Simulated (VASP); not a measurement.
Input of a VASP 6.6.1 run:

INCAR

```
ALGO = Fast
EDIFF = 1E-8
ENCUT = 600
GGA = PS
IBRION = 6
ISIF = 3
ISMEAR = -1
ISPIN = 2
LASPH = True
LCHARG = True
LMAXMIX = 4
LORBIT = 11
LREAL = False
LWAVE = False
MAGMOM = 1
NBANDS = 15
NELM = 150
NFREE = 2
NSW = 1
POTIM = 0.015
PREC = Accurate
SIGMA = 0.05
```

File KPOINTS:

```
k-points
0
Gamma
  10 10 10
```

Contents of POSCAR:

```
Ni
1.0
   -1.3837154700      1.3837154700      1.3837154700
    1.3837154700     -1.3837154700      1.3837154700
    1.3837154700      1.3837154700     -1.3837154700
Ni
1
Direct
    0.0000000000      0.0000000000      0.0000000000
```

Potentials or basis: VASP PAW PBE potentials, release 64 (Ni).

The run is started by

```sh
$ cat potpaw_PBE.64/Ni/POTCAR > POTCAR
$ mpirun -np 1 vasp_std > vasp.out
```

(1) What does it give for the elastic constants C11, C12, C44?

(2) What does it give for the Voigt bulk modulus?

(3) Estimate the net moment.

(4) What does it give for the site moments?

Results:

(1) 128, 209, 155 GPa.

(2) 182 GPa.

(3) 0.41 μB per cell.

(4) Ni +0.41 μB.

Pressure term: the cell is under a tension of 3.3 GPa (a pressure of −3.3 GPa), the mean of the first three numbers on the first "in kB" line of OUTCAR. With IBRION = 6, VASP's tables follow a convention in which the nine constants of the upper-left block (C11, C12, …, C33) lack the cell's pressure, while stability, moduli and sound speeds follow from the slopes of stress against strain, which include it. So 3.3 GPa was taken from those nine, and the others, such as C44, are unchanged. That makes C11 128 GPa in place of 132, and the Voigt bulk modulus 182 GPa in place of 186.

Caveat: the cell is under stress, which shifts elastic constants; the elastic tensor has a negative eigenvalue, so either the cell is unstable as it stands or the mesh is too thin; the PAW data sets were made with another functional, which shifts forces and pressure a little.

The PBEsol elastic-constant run behind this needed 11 min of wall time on one MPI rank of Intel Xeon 6455B. The host was shared with other jobs, which can slow a run.
